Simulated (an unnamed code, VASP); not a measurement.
**SiC: VASP beside the unnamed code**

The input INCAR:

```
SYSTEM = SiC
PREC = Accurate
ENCUT = 600
EDIFF = 1E-6
ISMEAR = 0
SIGMA = 0.1
LREAL = .False.
LASPH = .True.
NELM = 80
ALGO = Normal
ISIF = 3
LWAVE = .False.
LCHARG = .False.
GGA = PE
IBRION = 2
NSW = 100
EDIFFG = -0.01
```

The input KPOINTS:

```
regular mesh
0
Gamma
  12 12 10
  0 0 0
```

File POSCAR:

```
SiC
1.0
    5.3708260158      0.0000000000      0.0000000000
   -2.6854130079      4.6512717690      0.0000000000
    0.0000000000      0.0000000000      3.8934084918
Si C
3 3
Direct
    0.5000000000      0.0000000000      0.5000000000
    0.0000000000      0.5000000000      0.5000000000
    0.5000000000      0.5000000000      0.5000000000
    0.0000000000      0.0000000000      0.5000000000
    0.0000000000      0.0000000000      0.8364604233
    0.0000000000      0.0000000000      0.1635395767
```

Input for the unnamed code:

```yaml
crystal:
  lattice:
    - [5.3708260158, 0.0, 0.0]
    - [-2.6854130079, 4.651271769, 0.0]
    - [0.0, 0.0, 3.8934084918]
  atoms:
    - { symbol: Si, position: [0.5, 0.0, 0.5] }
    - { symbol: Si, position: [0.0, 0.5, 0.5] }
    - { symbol: Si, position: [0.5, 0.5, 0.5] }
    - { symbol: C, position: [0.0, 0.0, 0.5] }
    - { symbol: C, position: [0.0, 0.0, 0.8364604233] }
    - { symbol: C, position: [0.0, 0.0, 0.1635395767] }
basis:
  ecutwfc: 420
kpoints:
  mp_grid: { grid: [12, 12, 10] }
hamiltonian:
  xc: pbe
scf:
  occupations: { method: gaussian, width: 0.1 }
output:
  forces: true
  stress: true
  eigenvalues: true
  write_density: true
  write_potential: true
  elf: true
  volumetric_format: npy
relax:
  adjacent_minimum: "off"
  f_tol: 0.01
  max_steps: 80
  cell: { stress_tol: 0.05 }
```

Alike in both runs: task relaxation of cell and atoms; functional PBE; k mesh 12 × 12 × 10; occupations gaussian, width 0.1 eV; no spin polarisation.

|  | VASP | unnamed code |
| --- | --- | --- |
| version | VASP 6.6.1 | unnamed code |
| potentials or method | VASP PAW PBE potentials, release 64 (Si, C) | scalar-relativistic, plane waves, PAW |
| plane-wave cutoff (eV) | 600 | 420 |
| valence electrons in the cell | 24 | 24 |

The unnamed code gave:

- gap on the k mesh at the Fermi level, each at its own relaxed structure (eV): none
- relaxed volume (Å³/atom): 15.98
- relaxed length of the cell vector where the two differ most in proportion (Å): 3.908

Problem. Estimate VASP's values.

Solution. gap on the k mesh at the Fermi level, each at its own relaxed structure (eV): none; relaxed volume (Å³/atom): 15.95; relaxed length of the cell vector where the two differ most in proportion (Å): 3.906.

A gap of «none» marks a metal or a gap that the smearing closes.

Time and hardware:

|  | VASP | unnamed code |
| --- | --- | --- |
| wall time | not given | 56 s |
| run on | 1 core | 1 thread |
| processor | Intel Xeon Platinum 8488C (Sapphire Rapids) | Arm Neoverse V2 |
| launch command | `mpirun -np 1 vasp_std > vasp.out` | `dft run input.yaml --threads 1 --pin off --max-ram 2560MiB --backend cpu --events-out ev --progress --plain --runs-dir out` |

Each run was timed once on a shared host, so it is rough. The unnamed code's time covers its whole relaxation, of 5 steps. The unnamed code was a development build.
